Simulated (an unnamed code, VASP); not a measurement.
## YW3: VASP beside the unnamed code

File INCAR:

```
PREC = Accurate
ENCUT = 520
EDIFF = 1E-7
ISMEAR = 0
SIGMA = 0.1
LREAL = F
LASPH = T
NELM = 60
ALGO = Fast
ISIF = 2
LWAVE = F
LCHARG = T
GGA = PE
LELF = T
LVHAR = T
NBANDS = 34
```

File KPOINTS:

```
regular mesh
0
Gamma
  4 4 4
```

The input POSCAR:

```
YW3
1.0
    4.1805386069      0.0000000000      0.0000000000
    0.0000000000      4.1805386069      0.0000000000
    0.0000000000      0.0000000000      4.1805386069
Y W
1 3
Direct
    0.0000000000      0.0000000000      0.0000000000
    0.0000000000      0.5000000000      0.5000000000
    0.5000000000      0.0000000000      0.5000000000
    0.5000000000      0.5000000000      0.0000000000
```

Input for the unnamed code:

```yaml
crystal:
  lattice:
    - [4.1805386069, 0.0, 0.0]
    - [0.0, 4.1805386069, 0.0]
    - [0.0, 0.0, 4.1805386069]
  atoms:
    - { symbol: "Y", position: [0.0, 0.0, 0.0] }
    - { symbol: W, position: [0.0, 0.5, 0.5] }
    - { symbol: W, position: [0.5, 0.0, 0.5] }
    - { symbol: W, position: [0.5, 0.5, 0.0] }
basis:
  ecutwfc: 420
kpoints:
  mp_grid: { grid: [4, 4, 4] }
hamiltonian:
  xc: pbe
scf:
  occupations: { method: gaussian, width: 0.1 }
  lower_state_search: "off"
output:
  forces: true
  stress: true
  eigenvalues: true
```

Alike in both runs: task single point; functional PBE; k mesh 4 × 4 × 4; occupations gaussian, width 0.1 eV; no spin polarisation.

```csv
,VASP,unnamed code
version,VASP 6.6.1,unnamed code
potentials or method,"VASP PAW PBE potentials, release 64 (Y_sv, W_sv)","scalar-relativistic, plane waves, PAW"
plane-wave cutoff (eV),520,420
valence electrons in the cell,53,53
```

|  | VASP | unnamed code | unnamed code less VASP |
| --- | --- | --- | --- |
| gap on the k mesh at the Fermi level (eV) | none | none | - |
| pressure (GPa) | 4.3 | 4.3 | -0.03 |

A gap of «none» marks a metal or a gap that the smearing closes.

The k mesh is coarse, so the values compare programs but aren't converged. Spin-orbit coupling is off throughout.

How long it took:

- unnamed code: 1.3 s of wall time on 1 thread of an Arm Neoverse V2, started by `dft run input.yaml --threads 1 --pin off --max-ram 2560MiB --backend cpu --events-out ev --progress --plain --runs-dir out`.

Each run was timed once on a host shared with other jobs, which can slow it. A run may also have computed things that aren't shown. The unnamed code was a development build.
